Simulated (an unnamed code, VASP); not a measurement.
# Pb: VASP beside the unnamed code

```
Pb
1.0
     3.61920    0.00000    0.00000
    -1.80960    3.13432    0.00000
     0.00000    0.00000    6.03720
Pb
2
Direct
  0.33333 0.66667 0.25000
  0.66667 0.33333 0.75000
```

Change from the starting cell: strain +0.040 along x and y, +0.080 along z, atoms carried along.

Alike in both runs: task single point; functional PBEsol; k mesh 18 × 18 × 10; occupations gaussian, width 0.15 eV; no spin polarisation.

|  | VASP | unnamed code |
| --- | --- | --- |
| version | VASP 6.6.1 | unnamed code |
| potentials or method | VASP PAW PBE potentials, release 64 (Pb_d) | scalar-relativistic, plane waves, PAW |
| plane-wave cutoff (eV) | 520 | 420 |
| valence electrons in the cell | 28 | 28 |

```tsv
	VASP	unnamed code	unnamed code less VASP
gap on the k mesh at the Fermi level (eV)	none	none	-
pressure (GPa)	-4.7	-4.7	+0.07
```

VASP's potentials were made for PBE, not for PBEsol. A gap of «none» marks a metal or a gap that the smearing closes.

Spin-orbit coupling is off throughout.

Time and hardware:

|  | VASP | unnamed code |
| --- | --- | --- |
| wall time | not given | 16 s |
| run on | 1 core | 1 thread |
| processor | Intel Xeon Platinum 8375C (Ice Lake) | Arm Neoverse V1 |
| launch command | `mpirun -np 1 vasp_std > vasp.out` | `dft run input.yaml --threads 1 --pin off --max-ram 2560MiB --backend cpu --events-out ev --progress --plain --runs-dir out` |

Each time is that of a single run on a host shared with other jobs, which can slow it. A time includes anything else that the run computed. The unnamed code was a development build. These times show the scale of the cost.
